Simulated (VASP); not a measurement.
## Cs3CdBr5: single point with HSE06

Crystal: Cs3CdBr5.

```
CELL_PARAMETERS angstrom
-4.81646 4.81646 7.99053
4.81646 -4.81646 7.99053
4.81646 4.81646 -7.99053
ATOMIC_POSITIONS crystal
Cs 0.15659 0.65659 0.81317
Cs 0.84341 0.34341 0.18683
Cs 0.65659 0.84341 0.50000
Cs 0.34341 0.15659 0.50000
Cs 0.75000 0.75000 0.00000
Cs 0.25000 0.25000 0.00000
Cd 0.25000 0.75000 0.50000
Cd 0.75000 0.25000 0.50000
Br 0.80234 0.30234 0.80270
Br 0.49964 0.99964 0.19730
Br 0.30234 0.49964 0.50000
Br 0.99964 0.80234 0.50000
Br 0.19766 0.69766 0.19730
Br 0.50036 0.00036 0.80270
Br 0.69766 0.50036 0.50000
Br 0.00036 0.19766 0.50000
Br 0.00000 0.00000 0.00000
Br 0.50000 0.50000 0.00000
```

```json
{"Program": "VASP 6.6.1", "Task": "single point", "Functional": "HSE06", "Potentials or basis": "VASP PAW PBE potentials, release 64 (Cs_sv, Cd, Br)", "Cutoff": "520 eV", "k mesh": "2 × 2 × 2", "Occupations": "gaussian, width 0.01 eV", "Spin": "no spin polarisation"}
```

```yaml
Pressure: 0.4 GPa
Largest_force: 0.031 eV/Å
Band_gap_on_the_k_mesh: 4.31 eV (least direct gap 4.32 eV)
```

Forces in eV/Å, atoms in the order of the input:
```
Cs   0.022  0.022  0.000
Cs  -0.022 -0.022  0.000
Cs  -0.022  0.022  0.000
Cs   0.022 -0.022  0.000
Cs   0.000  0.000  0.000
Cs   0.000  0.000  0.000
Cd   0.000  0.000  0.000
Cd   0.000  0.000  0.000
Br  -0.012 -0.012  0.006
Br   0.012  0.012  0.006
Br   0.012 -0.012  0.006
Br  -0.012  0.012  0.006
Br   0.012  0.012 -0.006
Br  -0.012 -0.012 -0.006
Br  -0.012  0.012 -0.006
Br   0.012 -0.012 -0.006
Br   0.000  0.000  0.000
Br   0.000  0.000  0.000
```

Levels at points of the mesh, in eV from the valence-band top:
```
           k point  band 70  band 71  band 72  band 73  band 74  band 75  band 76  band 77  band 78  band 79
(0.00, 0.00, 0.00)    -0.28    -0.14    -0.07    -0.02    -0.02     4.31     5.30     6.66     6.66     6.72
(0.50, 0.00, 0.00)    -0.16    -0.14    -0.14    -0.11    -0.11     5.02     5.02     6.46     6.46     6.56
(0.50, 0.50, 0.00)    -0.26    -0.15    -0.08    -0.03    -0.01     5.00     5.07     6.22     6.43     6.73
(0.50, 0.50, 0.50)    -0.22    -0.22    -0.05    -0.05     0.00     5.02     5.23     6.03     6.66     6.66
```

Wall time 20 min on 1 × NVIDIA H100 80GB with 1 thread of AMD EPYC 7R13 Processor (Zen 3), on a shared host, peak memory 1.8 GiB.

Caveat: the PAW data sets were made with another functional, which shifts forces and pressure a little; spin-orbit coupling is left out, which moves the levels of the heavy elements. A k mesh can miss the band edges.
